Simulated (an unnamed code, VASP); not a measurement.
# TiSi in VASP and in the unnamed code

File POSCAR:

```
TiSi
1.0
    0.0000000000      2.6100000000      2.6100000000
    2.6100000000      0.0000000000      2.6100000000
    2.6100000000      2.6100000000      0.0000000000
Ti Si
1 1
Direct
    0.0000000000      0.0000000000      0.0000000000
    0.5000000000      0.5000000000      0.5000000000
```

Contents of INCAR.step1:

```
  PREC = Accurate
  ENCUT = 520
  EDIFF = 1E-5
  ISMEAR = 0
  SIGMA = 0.05
  LREAL = F
  LASPH = T
  NELM = 80
  ALGO = Normal
  ISIF = 2
  LWAVE = T
  LCHARG = F
  NBANDS = 15
  GGA = PE
```

The input INCAR.step2:

```
  PREC = Accurate
  ENCUT = 520
  EDIFF = 1E-6
  ISMEAR = 0
  SIGMA = 0.05
  LREAL = F
  LASPH = T
  NELM = 80
  ALGO = Normal
  ISIF = 2
  LWAVE = F
  LCHARG = F
  GGA = PE
  LHFCALC = T
  HFSCREEN = 0.2079
  PRECFOCK = Normal
  NBANDS = 15
  ISTART = 1
```

The input KPOINTS:

```
Automatic mesh
0
Gamma
  6 6 6
```

Input for the unnamed code:

```yaml
crystal:
  lattice:
    - [0.0, 2.61, 2.61]
    - [2.61, 0.0, 2.61]
    - [2.61, 2.61, 0.0]
  atoms:
    - { symbol: Ti, position: [0.0, 0.0, 0.0] }
    - { symbol: Si, position: [0.5, 0.5, 0.5] }
basis:
  ecutwfc: 420
kpoints:
  mp_grid: { grid: [6, 6, 6] }
hamiltonian:
  xc: hse06
scf:
  occupations: { method: gaussian, width: 0.05 }
output:
  forces: true
  stress: true
  eigenvalues: true
```

Alike in both runs: task single point; functional HSE06; k mesh 6 × 6 × 6; occupations gaussian, width 0.05 eV; no spin polarisation.

|  | VASP | unnamed code |
| --- | --- | --- |
| version | VASP 6.6.1 | unnamed code |
| potentials or method | VASP PAW PBE potentials, release 64 (Ti_sv, Si) | scalar-relativistic, plane waves, PAW |
| plane-wave cutoff (eV) | 520 | 420 |
| valence electrons in the cell | 16 | 16 |

|  | VASP | unnamed code | unnamed code less VASP |
| --- | --- | --- | --- |
| gap on the k mesh at the Fermi level (eV) | none | none | - |
| pressure (GPa) | -9.8 | -9.6 | +0.18 |

A gap of «none» marks a metal or a gap that the smearing closes. The functional is the same, so the differences come from potentials, cutoffs and numerics. The unnamed code's warnings: filled band counts differ across k points, stress exchange threshold loose, stress scf threshold loose.

How long it took:

- unnamed code: 8 s of wall time on 4 threads of an Intel Xeon Platinum 8488C (Sapphire Rapids), started by `dft run input.yaml --threads 4 --pin off --max-ram 12288MiB --backend cpu --events-out ev --progress --plain --runs-dir out`.

Each run was timed once on a shared host, so it is rough. A run may also have computed things that aren't shown. The unnamed code was a development build. These times show the scale of the cost.
